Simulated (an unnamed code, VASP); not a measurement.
**Al3BSb2 in VASP and in the unnamed code**

The input INCAR:

```
ALGO = Normal
EDIFF = 1E-7
EDIFFG = -0.08
ENCUT = 500
GGA = PE
GGA_COMPAT = F
IBRION = 2
ISIF = 3
ISMEAR = 0
LASPH = T
LCHARG = F
LREAL = F
LWAVE = F
NELM = 120
NELMIN = 4
NSW = 36
PREC = Accurate
SIGMA = 0.2
```

The input KPOINTS:

```
k-points
0
Gamma
  3 3 4
```

File POSCAR:

```
Al3BSb2
1.0
    5.9566818900      0.0000000000      0.0000000000
   -2.9783409400      5.1586378400      0.0000000000
    0.0000000000      0.0000000000      4.3301230200
Al B Sb
3 1 2
Direct
    0.3338896700      0.0000000000      0.0000000000
    0.0000000000      0.3338896700      0.0000000000
    0.6661103300      0.6661103300      0.0000000000
    0.0000000000      0.0000000000      0.0000000000
    0.3333333300      0.6666666700      0.0000000000
    0.6666666700      0.3333333300      0.0000000000
```

Input for the unnamed code:

```yaml
crystal:
  lattice:
    - [5.95668189, 0.0, 0.0]
    - [-2.97834094, 5.15863784, 0.0]
    - [0.0, 0.0, 4.33012302]
  atoms:
    - { symbol: Al, position: [0.33388967, 0.0, 0.0] }
    - { symbol: Al, position: [0.0, 0.33388967, 0.0] }
    - { symbol: Al, position: [0.66611033, 0.66611033, 0.0] }
    - { symbol: B, position: [0.0, 0.0, 0.0] }
    - { symbol: Sb, position: [0.33333333, 0.66666667, 0.0] }
    - { symbol: Sb, position: [0.66666667, 0.33333333, 0.0] }
basis:
  ecutwfc: 420
kpoints:
  mp_grid: { grid: [3, 3, 4] }
hamiltonian:
  xc: pbe
scf:
  occupations: { method: gaussian, width: 0.2 }
  lower_state_search: "off"
output:
  forces: true
  stress: true
  eigenvalues: true
relax:
  adjacent_minimum: "off"
  f_tol: 0.08
  max_steps: 16
  cell: { stress_tol: 0.8 }
```

Alike in both runs: task relaxation of cell and atoms; functional PBE; k mesh 3 × 3 × 4; occupations gaussian, width 0.2 eV; no spin polarisation.

|  | VASP | unnamed code |
| --- | --- | --- |
| version | VASP 6.6.1 | unnamed code |
| potentials or method | VASP PAW PBE potentials, release 64 (Al, B, Sb), cutoff 500 eV | scalar-relativistic, plane waves, PAW |
| valence electrons in the cell | 22 | 42 |

The unnamed code gave:

```
gap on the k mesh at the Fermi level, each at its own relaxed structure (eV) : none
relaxed volume (Å³/atom)                                                     : 26.11
relaxed cell length with the largest relative difference (Å)                 : 3.400
```

Q: Estimate VASP's values.

A: gap on the k mesh at the Fermi level, each at its own relaxed structure (eV): none; relaxed volume (Å³/atom): 26.59; relaxed cell length with the largest relative difference (Å): 3.438.

A gap of «none» marks a metal or a gap that the smearing closes. VASP's potentials hold 22 valence electrons a cell and the unnamed code's 42, so a difference there can come from the potentials and not from the codes.

The k mesh is coarse, so the values compare programs but aren't converged. Spin-orbit coupling is off throughout. Noted on VASP's run: the volume moved by over 15 %.

Time and hardware:

- unnamed code: 17 s of wall time on 1 thread of an AMD EPYC 9R45 (Zen 5), started by `dft run input.yaml --threads 1 --pin off --max-ram 2560MiB --backend cpu --events-out ev --progress --plain --runs-dir out`.

Each run was timed once on a shared host, so it is rough. The unnamed code's time covers its whole relaxation, of 13 steps. The unnamed code was a development build.
